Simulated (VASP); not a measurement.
**SiW8C8: single point with PBE+D3(BJ)**

System: SiW8C8, a slab with vacuum.

```xyz
17
Lattice="5.6981 0.0000 0.0000 -2.8491 4.9347 0.0000 0.0000 0.0000 15.1956" Properties=species:S:1:pos:R:3 pbc="T T T"
W     0.0000    0.0000    1.0000
W     0.0001    0.0000    3.7436
W    -1.4245    2.4673    1.0000
W    -1.4317    2.4632    3.9118
W     2.8491    0.0000    1.0000
W     2.8491    0.0083    3.9117
W     1.4245    2.4673    1.0000
W     1.4318    2.4632    3.9118
C     1.4395    0.8311    2.3353
C     1.3484    0.7784    5.1504
C     0.0000    3.2898    2.3653
C     0.0001    3.2897    5.0494
C     4.2586    0.8311    2.3353
C     4.3499    0.7784    5.1504
C     2.8491    3.2726    2.3353
C     2.8491    3.3778    5.1504
Si    0.0001    0.0000    6.2135
```

| Property | Result |
| --- | --- |
| Program | VASP 6.6.1 |
| Task | single point |
| Functional | PBE |
| Dispersion | D3(BJ) |
| Potentials or basis | VASP PAW PBE potentials, release 64 (W_sv, C, Si) |
| Cutoff | 520 eV |
| k mesh | 4 × 4 × 1 |
| Occupations | fermi-dirac, width 0.1 eV |
| Spin | no spin polarisation |
| Dipole correction | no |
| Further INCAR settings | LREAL = Auto; ALGO = Normal; EDIFF = 1e-07; NBANDS = 88 |

The largest force is 1.002 eV/Å. The band gap on the k mesh is zero (bands 74 and 75 overlap by 0.81 eV) and the dispersion energy per atom is -0.303 eV.

Forces in eV/Å, atoms in the order of the input:
```
W    0.000  0.000 -1.002
W    0.000  0.000 -0.001
W    0.085  0.049  0.253
W   -0.013 -0.008 -0.016
W    0.000 -0.097  0.252
W    0.000  0.015 -0.015
W   -0.084  0.049  0.253
W    0.013 -0.008 -0.016
C    0.007  0.003 -0.002
C    0.014  0.008  0.058
C    0.000 -0.001  0.003
C   -0.001  0.002  0.103
C   -0.006  0.003 -0.002
C   -0.015  0.008  0.057
C    0.000 -0.007 -0.002
C    0.000 -0.017  0.057
Si   0.000  0.000  0.019
```

Levels at points of the mesh, in eV from the Fermi level:
```
           k point  band 73  band 74  band 75  band 76  band 77  band 78
(0.00, 0.00, 0.00)     0.50     0.60     0.71     0.71     1.27     1.40
(0.50, 0.00, 0.00)    -0.66    -0.35    -0.21     0.76     1.36     1.48
(0.00, 0.50, 0.00)    -0.66    -0.35    -0.21     0.76     1.36     1.48
(0.50, 0.50, 0.00)    -0.66    -0.35    -0.21     0.76     1.36     1.48
```

Wall time 22 min on 1 thread of Intel(R) Xeon(R) Platinum 8488C (Sapphire Rapids) (shared host), peak memory 0.59 GiB.

Caveat: there is no dipole correction, which matters where the two faces differ; spin-orbit coupling is left out, which moves the levels of the heavy elements.
